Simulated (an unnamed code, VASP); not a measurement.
## One calculation of Lu, two programs

```
Lu
1.0
     0.00000    3.63067    3.63067
     3.63067    0.00000    3.63067
     3.63067    3.63067    0.00000
Lu
2
Direct
  0.00000 0.00000 0.00000
  0.25000 0.25000 0.25000
```

Change from the starting cell: volume scaled by 0.95.

Alike in both runs: task single point; functional PBE; k mesh 11 × 11 × 11; occupations fermi-dirac, width 0.03 eV; no spin polarisation.

```csv
,VASP,unnamed code
version,VASP 6.6.1,unnamed code
potentials or method,"VASP PAW PBE potentials, release 64 (Lu), cutoff 520 eV","all-electron LAPW, scalar-relativistic"
```

```tsv
	VASP	unnamed code	unnamed code less VASP
pressure (GPa)	0.7	0.7	-0.06
```

The unnamed code ran all-electron here, and VASP with PAW potentials.

Spin-orbit coupling is off throughout.

Time and hardware:

|  | VASP | unnamed code |
| --- | --- | --- |
| wall time | not given | 45 s |
| run on | 1 core | 1 thread |
| processor | AMD EPYC 9R45 (Zen 5) | not recorded |
| launch command | `mpirun -np 1 vasp_std > vasp.out` | `dft run input.yaml --threads 1 --pin off --max-ram 2048MiB --backend cpu --events-out ev --progress --plain --runs-dir out` |

Each time is that of a single run on a shared host, so it is rough. A run may also have computed things that aren't shown. The unnamed code was a development build. These times show the scale of the cost.
